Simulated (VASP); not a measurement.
# Cs2Cd (Fm-3m) in VASP: density of states with PBE

Aim: the density of states of Cs2Cd with PBE.

Program: VASP 6.6.1. These are calculated values, not measurements. Logs are shortened: lines on timing, memory, paths and dates and some standing lists are left out, and cuts for length are marked.

## 1. The cell of the first run

The structure is cubic, space group Fm-3m (No. 225). The conventional cell has a = 9.567 Å, b = 9.567 Å, c = 9.567 Å, α = 90.00°, β = 90.00°, γ = 90.00°. Cs (site symmetry -43m) has 4 Cd at 4.14 Å and 6 Cs at 4.78 Å within 5.4 Å. Within 5.4 Å of Cd (site symmetry m-3m) lie 8 Cs at 4.14 Å.

## 2. Density of states, PBE

Input file POSCAR:

```
Cs2Cd
1.0
    0.0000000000      4.7835933526      4.7835933526
    4.7835933526      0.0000000000      4.7835933526
    4.7835933526      4.7835933526      0.0000000000
Cs Cd
2 1
Direct
    0.2500000000      0.2500000000      0.2500000000
    0.7500000000      0.7500000000      0.7500000000
    0.5000000000      0.5000000000      0.5000000000
```

Input file INCAR.step1:

```
PREC     = Accurate       # precision mode
ENCUT    = 520            # plane-wave cutoff, eV
EDIFF    = 1E-6           # SCF threshold, eV
ISMEAR   = 0              # smearing method
SIGMA    = 0.1            # smearing width, eV
LREAL    = False          # projectors in reciprocal space
LASPH    = True           # aspherical terms in the spheres
NELM     = 100            # most SCF steps
ALGO     = Fast           # electronic algorithm
ISIF     = 2              # what is computed and relaxed
LWAVE    = False          # write WAVECAR
LCHARG   = True           # write CHGCAR
GGA      = PE             # functional
NBANDS   = 22             # bands
```

Input file KPOINTS.step1:

```
Automatic mesh
0
Gamma
  8 8 8
```

Input file INCAR.step2:

```
PREC     = Accurate       # precision mode
ENCUT    = 520            # plane-wave cutoff, eV
EDIFF    = 1E-6           # SCF threshold, eV
ISMEAR   = -5             # smearing method
SIGMA    = 0.1            # smearing width, eV
LREAL    = False          # projectors in reciprocal space
LASPH    = True           # aspherical terms in the spheres
NELM     = 100            # most SCF steps
ALGO     = Fast           # electronic algorithm
ISIF     = 2              # what is computed and relaxed
LWAVE    = False          # write WAVECAR
LCHARG   = False          # write CHGCAR
GGA      = PE             # functional
LORBIT   = 10             # projections on sites
NEDOS    = 1001           # points of the DOS
ICHARG   = 11             # starting density
```

Input file KPOINTS.step2:

```
Automatic mesh
0
Gamma
  12 12 12
```

Potentials or basis: VASP PAW PBE potentials, release 64 (Cs_sv, Cd).

Launch:

```bash
$ cat potpaw_PBE.64/Cs_sv/POTCAR potpaw_PBE.64/Cd/POTCAR > POTCAR
$ cp INCAR.step1 INCAR
$ cp KPOINTS.step1 KPOINTS
$ mpirun -np 1 vasp_std > vasp.out
$ cp INCAR.step2 INCAR
$ cp KPOINTS.step2 KPOINTS
$ mpirun -np 1 vasp_std > vasp.out
```

OUTCAR:

```text
PREC = Accurate
   ENCUT = 520
   EDIFF = 1E-6
   ISMEAR = -5
   LREAL = False
   LASPH = True
   NELM = 100
   ISIF = 2
   GGA = PE
   LORBIT = 10
   ICHARG = 11

 ion  position               nearest neighbor table
   1  0.250  0.250  0.250-
   2  0.750  0.750  0.750-
   3  0.500  0.500  0.500-

  LATTYP: Found a face centered cubic cell.
 ALAT       =     9.5671867052

  Lattice vectors:

 A1 = (   0.0000000000,   4.7835933526,   4.7835933526)
 A2 = (   4.7835933526,   0.0000000000,   4.7835933526)
 A3 = (   4.7835933526,   4.7835933526,   0.0000000000)

Analysis of symmetry for initial positions (statically):
=====================================================================
 Subroutine PRICEL returns:
 Original cell was already a primitive cell.

 Routine SETGRP: Setting up the symmetry group for a
 face centered cubic supercell.

 Subroutine GETGRP returns: Found 48 space group operations
 (whereof 48 operations were pure point group operations)
 out of a pool of 48 trial point group operations.

The static configuration has the point symmetry O_h .

Analysis of symmetry for dynamics (positions and initial velocities):
=====================================================================
 Subroutine PRICEL returns:
 Original cell was already a primitive cell.

 Routine SETGRP: Setting up the symmetry group for a
 face centered cubic supercell.

 Subroutine GETGRP returns: Found 48 space group operations
 (whereof 48 operations were pure point group operations)
 out of a pool of 48 trial point group operations.

The dynamic configuration has the point symmetry O_h .

 Subroutine INISYM returns: Found 48 space group operations
 (whereof 48 operations are pure point group operations),
 and found     1 'primitive' translations

----------------------------------------------------------------------------------------

                                     Primitive cell

  volume of cell :     218.9237

  direct lattice vectors                    reciprocal lattice vectors
     0.000000000  4.783593353  4.783593353    -0.104523935  0.104523935  0.104523935
     4.783593353  0.000000000  4.783593353     0.104523935 -0.104523935  0.104523935
     4.783593353  4.783593353  0.000000000     0.104523935  0.104523935 -0.104523935

  length of vectors
     6.765022596  6.765022596  6.765022596     0.181040766  0.181040766  0.181040766

[... 89 lines left out ...]
   NFREE  =      0    steps in history (QN), initial steepest desc. (CG)
   ISIF   =      2    stress and relaxation
   ISYM   =      2    0-nonsym 1-usesym 2-fastsym
   POTIM  = 0.5000    time-step for ionic-motion
   TEBEG  =    0.0;   TEEND  =   0.0 temperature during run
   PSTRESS=    0.0 pullay stress
   NELECT =      30.0000    total number of electrons
   NUPDOWN=      -1.0000    fix difference up-down
   EMIN   =  10.00;   EMAX   =-10.00  energy-range for DOS
   EFERMI =   0.00;   METHOD = LEGACY
   ISMEAR =    -5;   SIGMA  =   0.10  broadening in eV -4-tet -1-fermi 0-gaus
   EFERMI_NEDOS =   21; number of points for ismear=-14 and -15
   IALGO  =     68    algorithm
   IMIX   =      4    mixing-type and parameters
     AMIX     =   0.40;   BMIX     =  1.00
     AMIX_MAG =   1.60;   BMIX_MAG =  1.00
  volume/ion in A,a.u.               =      72.97       492.46
  Fermi-wavevector in a.u.,A,eV,Ry     =   0.844017  1.594960  9.692301  0.712364
  Thomas-Fermi vector in A             =   1.958977
   LORBIT       =     10    0 simple, 1 ext, 2 COOP (PROOUT), +10 PAW based schemes
   GGA     = PE    functional components
   LHFCALC =     F    Hartree Fock is set to
   AEXX    =    0.0000 exact exchange contribution
   IVDW    =     0    specifies the selected vdW correction
   LEPSILON=     F    determine dielectric tensor
   LRPA    =     F    only Hartree local field effects (RPA)
 non-spin polarized calculation
 RMM-DIIS sequential band-by-band and
 Fermi weights with tetrahedron method with Bloechl corrections
  energy-cutoff  :      520.00
  volume of cell :      218.92
 maximum number of plane-waves:      5961

 number of electron      30.0000006 magnetization

 Free energy of the ion-electron system (eV)
  ---------------------------------------------------
  ext. energy  EPLUGINS =         0.00000000
  ---------------------------------------------------
  free energy    TOTEN  =        -2.42994654 eV

  energy without entropy =       -2.42994654  energy(sigma->0) =       -2.42994654

 E-fermi :   0.8080     XC(G=0):  -6.3620

 val. band max:        0.8183769843   @ k =   0.0833   0.0833   0.0000
 cond. band min:       0.7736562709   @ k =  -0.3333   0.3333   0.0000
 fundamental gap:     -0.0447207134
 Fermi energy:         0.8079844935

 k-point     1 :       0.0000    0.0000    0.0000
  band No.  band energies     occupation
      1     -22.7021      2.00000
      2     -22.6658      2.00000
      3      -9.6190      2.00000
      4      -9.6190      2.00000
      5      -9.6190      2.00000
      6      -9.4163      2.00000
[... 505 lines left out ...]
      6      -9.4860      2.00000
[... 11 lines left out ...]
     18       2.2401      0.00000
     19       3.0053      0.00000

 [... further k-points ...]

------------------------ aborting loop because EDIFF is reached ----------------------------------------

  FORCE on cell =-STRESS in cart. coord.  units (eV):
  Direction    XX          YY          ZZ          XY          YZ          ZX
  --------------------------------------------------------------------------------------
  -------------------------------------------------------------------------------------
  Total        0.0155822      0.0155822      0.0155822     -0.0000000      0.0000000      0.0000000
  in kB        0.1140374      0.1140374      0.1140374     -0.0000000      0.0000000      0.0000000
  external PRESSURE =       0.1140374 kB  Pullay stress =       0.0000000 kB

 VOLUME and BASIS-vectors are now :
 -----------------------------------------------------------------------------
  energy-cutoff  :      520.00
  volume of cell :      218.92
      direct lattice vectors                 reciprocal lattice vectors
     0.000000000  4.783593353  4.783593353    -0.104523935  0.104523935  0.104523935
     4.783593353  0.000000000  4.783593353     0.104523935 -0.104523935  0.104523935
     4.783593353  4.783593353  0.000000000     0.104523935  0.104523935 -0.104523935

 POSITION                                       TOTAL-FORCE (eV/Angst)
 -----------------------------------------------------------------------------------
      2.39180      2.39180      2.39180        -0.000000      0.000000      0.000000
      7.17539      7.17539      7.17539         0.000000     -0.000000     -0.000000
      4.78359      4.78359      4.78359        -0.000000     -0.000000     -0.000000
 -----------------------------------------------------------------------------------
    total drift:                               -0.000000      0.000000      0.000000

  FREE ENERGIE OF THE ION-ELECTRON SYSTEM (eV)
  ---------------------------------------------------
  free  energy   TOTEN  =        -2.4299465367 eV

  energy  without entropy=       -2.4299465367  energy(sigma->0) =       -2.42994654

 total charge

# of ion       s       p       d       tot
------------------------------------------
    1        1.853   4.673   0.024   6.549
    2        1.853   4.673   0.024   6.549
    3        0.694   0.111   9.489  10.294
--------------------------------------------------
tot          4.399   9.457   9.536  23.393
```

OUTCAR.step1:

```text
PREC = Accurate
   ENCUT = 520
   EDIFF = 1E-6
   ISMEAR = 0
   LREAL = False
[... 826 lines left out ...]
      2.39180      2.39180      2.39180         0.000000      0.000000      0.000000
      7.17539      7.17539      7.17539        -0.000000     -0.000000     -0.000000
      4.78359      4.78359      4.78359        -0.000000     -0.000000     -0.000000
 -----------------------------------------------------------------------------------
    total drift:                               -0.000000      0.000000      0.000000

  FREE ENERGIE OF THE ION-ELECTRON SYSTEM (eV)
  ---------------------------------------------------
  free  energy   TOTEN  =        -2.4320666697 eV

  energy  without entropy=       -2.4277143604  energy(sigma->0) =       -2.42989052
```

It took 10 min on 1 thread of AMD EPYC, shared host; peak memory 0.49 GiB.

What came out:

- Valence electrons inside the program's atomic spheres: Cs 6.55; Cd 10.29

Caveat: spin-orbit coupling is left out, which moves the levels of the heavy elements; tetrahedron occupations give inexact forces and stress in metals.
